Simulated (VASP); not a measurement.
Runs of VASP 6.6.1 on SiO2. The structure is that of space group P4_2/mnm (No. 136), or close to it. The cells are those of the table. 

```csv
cell,gap on the mesh (eV),pressure (GPa),largest force (eV/Å)
"a = 4.230, b = 4.230, c = 2.470 Å, 6 atoms",6.71,21.6,0.10
"a = 4.055, b = 4.055, c = 2.725 Å, 6 atoms",5.86,7.7,0.37
"a = 4.255, b = 4.255, c = 2.470 Å, 6 atoms",(c),(a),0.26
"a = 4.030, b = 4.030, c = 2.917 Å, 6 atoms",4.79,(b),0.52
```

Alike in all rows: task single point; level LDA; potentials or basis VASP PAW LDA potentials, release 64 (Si, O_h); no spin polarisation; k mesh 6 × 6 × 8; cutoff (eV) 1340; smearing gaussian 0.05 eV.

Problem. Fill in the values left out.

Solution. (a) 17.4; (b) -11.1; (c) 6.49.

Caveats: the stress differs along the axes, from 2 to 60 GPa (at least some runs); the stress differs along the axes, from -6 to 15 GPa (at least some runs); the stress differs along the axes, from -2 to 57 GPa (at least some runs); the stress differs along the axes, from -43 to 5 GPa (at least some runs).

A k mesh can miss the band edges.

Timing: 4 timed runs behind this (LDA single point; inputs of 6 atoms) took 75 s to 3 min of wall time each, on one MPI rank of AMD EPYC 9R45 (Zen 5) or Intel Xeon Platinum 8259CL (Skylake/Cascade Lake). Launch command: `mpirun -np 1 vasp_std > vasp.out`. The hosts were shared, so the times are rough.
